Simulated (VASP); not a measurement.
# RaBr2 (Fm-3m) in VASP: single point with PBE

Aim: the single point of RaBr2 with PBE.

Everything below comes from runs of VASP 6.6.1. Logs are shortened: lines on timing, memory, paths and dates and some standing lists are left out, and cuts for length are marked.

## 1. The cell of the first run

Symmetry: Fm-3m, No. 225, cubic system. Conventional cell: a = 7.946 Å, b = 7.946 Å, c = 7.946 Å, α = 90.00°, β = 90.00°, γ = 90.00°. Ra (site symmetry m-3m) has 8 Br at 3.44 Å within 4.5 Å. Br (site symmetry -43m) has 4 Ra at 3.44 Å and 6 Br at 3.97 Å within 4.5 Å.

## 2. Single point, PBE

File POSCAR:

```
RaBr2
1.0
    0.0000000000      3.9729355616      3.9729355616
    3.9729355616      0.0000000000      3.9729355616
    3.9729355616      3.9729355616      0.0000000000
Ra Br
1 2
Direct
    0.0000000000      0.0000000000      0.0000000000
    0.2500000000      0.2500000000      0.2500000000
    0.7500000000      0.7500000000      0.7500000000
```

File INCAR.step1:

```
ALGO     = Fast           # electronic algorithm
EDIFF    = 1E-6           # SCF threshold, eV
ENCUT    = 520            # plane-wave cutoff, eV
GGA      = PE             # functional
ISIF     = 2              # what is computed and relaxed
ISMEAR   = 0              # smearing method
LASPH    = True           # aspherical terms in the spheres
LCHARG   = True           # write CHGCAR
LREAL    = False          # projectors in reciprocal space
LWAVE    = False          # write WAVECAR
NBANDS   = 19             # bands
NELM     = 60             # most SCF steps
PREC     = Accurate       # precision mode
SIGMA    = 0.05           # smearing width, eV
```

File KPOINTS.step1:

```
k-points
0
Gamma
  6 6 6
```

File INCAR.step2:

```
ALGO     = Fast           # electronic algorithm
EDIFF    = 1E-6           # SCF threshold, eV
ENCUT    = 520            # plane-wave cutoff, eV
GGA      = PE             # functional
ICHARG   = 11             # starting density
ISIF     = 2              # what is computed and relaxed
ISMEAR   = -5             # smearing method
LASPH    = True           # aspherical terms in the spheres
LCHARG   = False          # write CHGCAR
LORBIT   = 10             # projections on sites
LREAL    = False          # projectors in reciprocal space
LWAVE    = False          # write WAVECAR
NBANDS   = 19             # bands
NEDOS    = 2001           # points of the DOS
NELM     = 60             # most SCF steps
PREC     = Accurate       # precision mode
SIGMA    = 0.05           # smearing width, eV
```

File KPOINTS.step2:

```
k-points
0
Gamma
  9 9 9
```

Potentials or basis: VASP PAW PBE potentials, release 64 (Ra_sv, Br).

On the command line:

```bash
> cat potpaw_PBE.64/Ra_sv/POTCAR potpaw_PBE.64/Br/POTCAR > POTCAR
> cp INCAR.step1 INCAR
> cp KPOINTS.step1 KPOINTS
> mpirun -np 1 vasp_std > vasp.out
> cp INCAR.step2 INCAR
> cp KPOINTS.step2 KPOINTS
> mpirun -np 1 vasp_std > vasp.out
```

OUTCAR:

```text
EDIFF = 1E-6
   ENCUT = 520
   GGA = PE
   ICHARG = 11
   ISIF = 2
   ISMEAR = -5
   LASPH = True
   LORBIT = 10
   LREAL = False
   NELM = 60
   PREC = Accurate

 ion  position               nearest neighbor table
   1  0.000  0.000  0.000-
   2  0.250  0.250  0.250-
   3  0.750  0.750  0.750-

  LATTYP: Found a face centered cubic cell.
 ALAT       =     7.9458711232

  Lattice vectors:

 A1 = (   0.0000000000,   3.9729355616,   3.9729355616)
 A2 = (   3.9729355616,   0.0000000000,   3.9729355616)
 A3 = (   3.9729355616,   3.9729355616,   0.0000000000)

Analysis of symmetry for initial positions (statically):
=====================================================================
 Subroutine PRICEL returns:
 Original cell was already a primitive cell.

 Routine SETGRP: Setting up the symmetry group for a
 face centered cubic supercell.

 Subroutine GETGRP returns: Found 48 space group operations
 (whereof 48 operations were pure point group operations)
 out of a pool of 48 trial point group operations.

The static configuration has the point symmetry O_h .

Analysis of symmetry for dynamics (positions and initial velocities):
=====================================================================
 Subroutine PRICEL returns:
 Original cell was already a primitive cell.

 Routine SETGRP: Setting up the symmetry group for a
 face centered cubic supercell.

 Subroutine GETGRP returns: Found 48 space group operations
 (whereof 48 operations were pure point group operations)
 out of a pool of 48 trial point group operations.

The dynamic configuration has the point symmetry O_h .

 Subroutine INISYM returns: Found 48 space group operations
 (whereof 48 operations are pure point group operations),
 and found     1 'primitive' translations

----------------------------------------------------------------------------------------

                                     Primitive cell

  volume of cell :     125.4194

  direct lattice vectors                    reciprocal lattice vectors
     0.000000000  3.972935562  3.972935562    -0.125851525  0.125851525  0.125851525
     3.972935562  0.000000000  3.972935562     0.125851525 -0.125851525  0.125851525
     3.972935562  3.972935562  0.000000000     0.125851525  0.125851525 -0.125851525

  length of vectors
[... 93 lines left out ...]
   ISYM   =      2    0-nonsym 1-usesym 2-fastsym
   POTIM  = 0.5000    time-step for ionic-motion
   TEBEG  =    0.0;   TEEND  =   0.0 temperature during run
   PSTRESS=    0.0 pullay stress
   NELECT =      24.0000    total number of electrons
   NUPDOWN=      -1.0000    fix difference up-down
   EMIN   =  10.00;   EMAX   =-10.00  energy-range for DOS
   EFERMI =   0.00;   METHOD = LEGACY
   ISMEAR =    -5;   SIGMA  =   0.05  broadening in eV -4-tet -1-fermi 0-gaus
   EFERMI_NEDOS =   21; number of points for ismear=-14 and -15
   IALGO  =     68    algorithm
   IMIX   =      4    mixing-type and parameters
     AMIX     =   0.40;   BMIX     =  1.00
     AMIX_MAG =   1.60;   BMIX_MAG =  1.00
  volume/ion in A,a.u.               =      41.81       282.12
  Fermi-wavevector in a.u.,A,eV,Ry     =   0.943388  1.782745 12.108928  0.889981
  Thomas-Fermi vector in A             =   2.071091
   LORBIT       =     10    0 simple, 1 ext, 2 COOP (PROOUT), +10 PAW based schemes
   GGA     = PE    functional components
   LHFCALC =     F    Hartree Fock is set to
   AEXX    =    0.0000 exact exchange contribution
   IVDW    =     0    specifies the selected vdW correction
   LEPSILON=     F    determine dielectric tensor
   LRPA    =     F    only Hartree local field effects (RPA)
 non-spin polarized calculation
 RMM-DIIS sequential band-by-band and
 Fermi weights with tetrahedron method with Bloechl corrections
  energy-cutoff  :      520.00
  volume of cell :      125.42
 maximum number of plane-waves:      3399
 NGX is ok and might be reduce to    42

 number of electron      24.0000004 magnetization

 Free energy of the ion-electron system (eV)
  ---------------------------------------------------
  ext. energy  EPLUGINS =         0.00000000
  ---------------------------------------------------
  free energy    TOTEN  =       -11.25777348 eV

  energy without entropy =      -11.25777348  energy(sigma->0) =      -11.25777348

 E-fermi :  -0.2534     XC(G=0):  -7.6447

 val. band max:       -0.2645590085   @ k =  -0.4444   0.4444   0.0000
 cond. band min:       3.9820890644   @ k =   0.0000   0.0000   0.0000
 fundamental gap:      4.2466480729
 Fermi energy:        -0.2534460656

 k-point     1 :       0.0000    0.0000    0.0000
  band No.  band energies     occupation
      1     -27.8428      2.00000
      2     -13.0462      2.00000
      3     -12.6441      2.00000
      4      -9.5747      2.00000
      5      -9.5747      2.00000
      6      -9.5747      2.00000
[... 505 lines left out ...]
      6      -9.2747      2.00000
[... 11 lines left out ...]
     18       7.2222      0.00000
     19       7.9242      0.00000

 [... further k-points ...]

------------------------ aborting loop because EDIFF is reached ----------------------------------------

  FORCE on cell =-STRESS in cart. coord.  units (eV):
  Direction    XX          YY          ZZ          XY          YZ          ZX
  --------------------------------------------------------------------------------------
  -------------------------------------------------------------------------------------
  Total       -0.0029993     -0.0029993     -0.0029993      0.0000000      0.0000000      0.0000000
  in kB       -0.0383144     -0.0383144     -0.0383144      0.0000000      0.0000000      0.0000000
  external PRESSURE =      -0.0383144 kB  Pullay stress =       0.0000000 kB

 VOLUME and BASIS-vectors are now :
 -----------------------------------------------------------------------------
  energy-cutoff  :      520.00
  volume of cell :      125.42
      direct lattice vectors                 reciprocal lattice vectors
     0.000000000  3.972935562  3.972935562    -0.125851525  0.125851525  0.125851525
     3.972935562  0.000000000  3.972935562     0.125851525 -0.125851525  0.125851525
     3.972935562  3.972935562  0.000000000     0.125851525  0.125851525 -0.125851525

 POSITION                                       TOTAL-FORCE (eV/Angst)
 -----------------------------------------------------------------------------------
      0.00000      0.00000      0.00000        -0.000000     -0.000000     -0.000000
      1.98647      1.98647      1.98647         0.000000      0.000000      0.000000
      5.95940      5.95940      5.95940        -0.000000      0.000000     -0.000000
 -----------------------------------------------------------------------------------
    total drift:                               -0.000000     -0.000000     -0.000000

  FREE ENERGIE OF THE ION-ELECTRON SYSTEM (eV)
  ---------------------------------------------------
  free  energy   TOTEN  =       -11.2577734847 eV

  energy  without entropy=      -11.2577734847  energy(sigma->0) =      -11.25777348

 total charge

# of ion       s       p       d       f       tot
--------------------------------------------------
    1        1.970   5.304   0.125   0.029   7.428
    2        1.603   3.294   0.003   0.000   4.901
    3        1.603   3.294   0.003   0.000   4.901
--------------------------------------------------
tot          5.177  11.891   0.132   0.029  17.229
```

OSZICAR.step1:

```text
N       E                     dE             d eps       ncg     rms          rms(c)
DAV:   1     0.187821527753E+03    0.18782E+03   -0.93975E+03   608   0.105E+03
DAV:   2     0.707132131419E+01   -0.18075E+03   -0.17674E+03   857   0.219E+02
DAV:   3    -0.110804625966E+02   -0.18152E+02   -0.18112E+02   768   0.771E+01
DAV:   4    -0.114778119840E+02   -0.39735E+00   -0.39707E+00  1037   0.129E+01
DAV:   5    -0.114823856073E+02   -0.45736E-02   -0.45730E-02   850   0.106E+00    0.824E+00
RMM:   6    -0.112394924473E+02    0.24289E+00   -0.38680E-01   685   0.237E+00    0.502E+00
RMM:   7    -0.112501241952E+02   -0.10632E-01   -0.45261E-01   740   0.255E+00    0.173E+00
RMM:   8    -0.112573546740E+02   -0.72305E-02   -0.39525E-02   674   0.109E+00    0.550E-01
RMM:   9    -0.112569836145E+02    0.37106E-03   -0.48501E-03   766   0.404E-01    0.407E-01
RMM:  10    -0.112585142002E+02   -0.15306E-02   -0.41307E-03   789   0.288E-01    0.167E-01
RMM:  11    -0.112578041177E+02    0.71008E-03   -0.10256E-03   839   0.149E-01    0.523E-02
RMM:  12    -0.112578028299E+02    0.12878E-05   -0.33044E-04   874   0.813E-02    0.181E-02
RMM:  13    -0.112578123806E+02   -0.95507E-05   -0.52637E-05   911   0.365E-02    0.174E-02
RMM:  14    -0.112578147875E+02   -0.24069E-05   -0.21424E-05   857   0.193E-02    0.151E-02
RMM:  15    -0.112578149788E+02   -0.19130E-06   -0.47833E-06   722   0.110E-02
   1 F= -.11257815E+02 E0= -.11257815E+02  d E =-.839294E-12
```

Wall time 69 s (1 thread of Intel Xeon 6975P-C (Granite Rapids), shared host); peak memory 0.3 GiB.

Results:

```yaml
Valence_electrons_inside_the_program's_atomic_spheres: Ra 7.43; Br 4.90
```

Levels at points of the mesh, in eV from the valence-band top:
| k point | band 8 | band 9 | band 10 | band 11 | band 12 | band 13 | band 14 | band 15 | band 16 | band 17 |
| --- | --- | --- | --- | --- | --- | --- | --- | --- | --- | --- |
| (0.00, 0.00, 0.00) | -1.59 | -1.59 | -0.12 | -0.12 | -0.12 | 4.25 | 5.57 | 5.57 | 8.42 | 8.43 |

Caveat: spin-orbit coupling is left out, which moves the levels of the heavy elements.
